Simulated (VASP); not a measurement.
Set up this calculation in VASP 6.6.1, as the native input.

* Task: single point
* Functional: PBE
* Potentials or basis: VASP PAW PBE potentials, release 64 (In_d, Sb, As)
* Cutoff: 500 eV
* k mesh: 4 × 4 × 4
* Occupations: gaussian, width 0.1 eV
* Spin: no spin polarisation
* Dipole correction: no
* Further INCAR settings: ALGO = Normal; EDIFF = 1e-06; NBANDS = 26

The structure of In2SbAs lies in POSCAR:

```
In2SbAs
1.0
    4.5619650420      0.0000000000      0.0000000000
    0.0000000000      4.5619650420      0.0000000000
    0.0000000000      0.0000000000      6.3452233785
In Sb As
2 1 1
Direct
    0.5000000000      0.0000000000      0.7667649697
    0.0000000000      0.5000000000      0.2332350303
    0.0000000000      0.0000000000      0.5000000000
    0.5000000000      0.5000000000      0.0000000000
```

One way to write it, as run:

INCAR

```
SYSTEM = In2SbAs
PREC = Accurate
ENCUT = 500
EDIFF = 1E-6
ISMEAR = 0
SIGMA = 0.1
LREAL = .False.
LASPH = .True.
NELM = 120
ALGO = Normal
ISIF = 2
LWAVE = .False.
LCHARG = .False.
GGA = PE
NBANDS = 26
GGA_COMPAT = .False.
```

KPOINTS

```
regular mesh
0
Gamma
  4 4 4
  0 0 0
```

Potentials or basis: VASP PAW PBE potentials, release 64 (In_d, Sb, As).

The run is started by

```console
$ cat potpaw_PBE.64/In_d/POTCAR potpaw_PBE.64/Sb/POTCAR potpaw_PBE.64/As/POTCAR > POTCAR
$ mpirun -np 1 vasp_std > vasp.out
```

Results of the run:

```yaml
Pressure: 0.1 GPa
Largest_force: 0.004 eV/Å
Band_gap_on_the_k_mesh: 0.01 eV
```

Caveat: the smearing spreads over this small gap; semilocal functionals underestimate gaps, and a narrow one can read as zero; spin-orbit coupling is left out, which moves the levels of the heavy elements.

It took 72 s on 1 thread of Intel Xeon 8481C, with other jobs on the host, peak memory 0.26 GiB.
